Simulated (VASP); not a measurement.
Wanted: the native input for a VASP 6.6.1 run.

| Quantity | Value |
| --- | --- |
| Task | single point |
| Functional | LDA |
| Potentials or basis | VASP PAW LDA potentials, release 64 (Si, C) |
| Cutoff | 520 eV |
| k mesh | 6 × 6 × 1 |
| Occupations | gaussian, width 0.04 eV |
| Spin | no spin polarisation |
| Dipole correction | yes |
| Further INCAR settings | ALGO = Normal; EDIFF = 1e-06; NBANDS = 26; NELMDL = -8 |

The structure of SiC lies in POSCAR:

```
SiC
1.0
    6.1088266134      0.0000000000      0.0000000000
   -3.0544133067      5.2903990345      0.0000000000
    0.0000000000      0.0000000000     19.4000000000
Si C
4 4
Direct
    0.1666666667      0.3333333333      0.3792199540
    0.1687640735      0.8342070310      0.3792176786
    0.6676544736      0.3332210584      0.3778247539
    0.6675374876      0.8321143612      0.3792094940
    0.3343404070      0.1678657535      0.3776225196
    0.3343231360      0.6665496704      0.3788773673
    0.8330060781      0.1652574190      0.3776158467
    0.8356214501      0.6665379417      0.3776143904
```

These files were run (other wordings do the same):

INCAR

```
ALGO = Normal ; DIPOL = 0.5 0.5 0.378
EDIFF = 1E-6 ; ENCUT = 520
GGA_COMPAT = F ; IDIPOL = 3
ISIF = 2 ; ISMEAR = 0
LASPH = T ; LCHARG = T
LDIPOL = T ; LELF = T
LREAL = F ; LVACPOTAV = T
LVHAR = T ; LWAVE = F
NBANDS = 26 ; NELM = 120
NELMDL = -8 ; PREC = Accurate
SIGMA = 0.04
```

KPOINTS

```
k-points
0
Gamma
  6 6 1
```

Potentials or basis: VASP PAW LDA potentials, release 64 (Si, C).

Launch:

```sh
$ cat potpaw_LDA.64/Si/POTCAR potpaw_LDA.64/C/POTCAR > POTCAR
$ mpirun -np 1 vasp_std > vasp.out
```

Results of the run:

```yaml
Largest_force: 0.156 eV/Å
Band_gap_on_the_k_mesh: 2.54 eV
```

It took 12 min on 1 thread of Oxide Virtual Turin-like Processor (shared host), peak memory 0.61 GiB.
